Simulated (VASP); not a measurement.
PbS: single point with PBE+D3(BJ)

PbS, a slab with vacuum:

```
Pb S
1.0
     0.00000   -3.00438   -3.00618
     0.00000    3.00438   -3.00618
    11.29828    0.00000    0.00000
Pb S
2 2
Direct
  0.74336 0.24336 0.62458
  0.24336 0.74336 0.37542
  0.23564 0.73564 0.61368
  0.73564 0.23564 0.38632
```

* Program: VASP 6.6.1
* Task: single point
* Functional: PBE
* Dispersion: D3(BJ)
* Potentials or basis: VASP PAW PBE potentials, release 64 (Pb_d, S)
* Cutoff: 500 eV
* k mesh: 6 × 6 × 3
* Occupations: gaussian, width 0.05 eV
* Spin: no spin polarisation

```json
{
 "Largest force": "0.063 eV/Å",
 "Band gap on the k mesh": "2.07 eV",
 "Dispersion energy per atom": "-0.228 eV"
}
```

Forces in eV/Å, atoms in the order of the input:
```
Pb  -0.050  0.000  0.005
Pb   0.050  0.000  0.005
S   -0.063  0.000 -0.005
S    0.063  0.000 -0.005
```

Levels at points of the mesh, in eV from the valence-band top:
| k point | band 18 | band 19 | band 20 | band 21 | band 22 | band 23 |
| --- | --- | --- | --- | --- | --- | --- |
| (0.00, 0.00, 0.00) | -1.23 | -1.23 | -0.15 | 2.31 | 3.83 | 5.07 |
| (0.50, 0.00, 0.00) | -0.89 | 0.00 | 0.00 | 2.08 | 2.08 | 3.14 |
| (0.50, 0.50, 0.00) | -2.54 | -1.26 | -1.25 | 4.25 | 4.26 | 5.31 |

It took 3.5 min on 1 thread of Intel Xeon 8259CL, on a shared host, peak memory 0.34 GiB.

Caveat: there is no dipole correction, which matters where the two faces differ; spin-orbit coupling is left out, which moves the levels of the heavy elements.
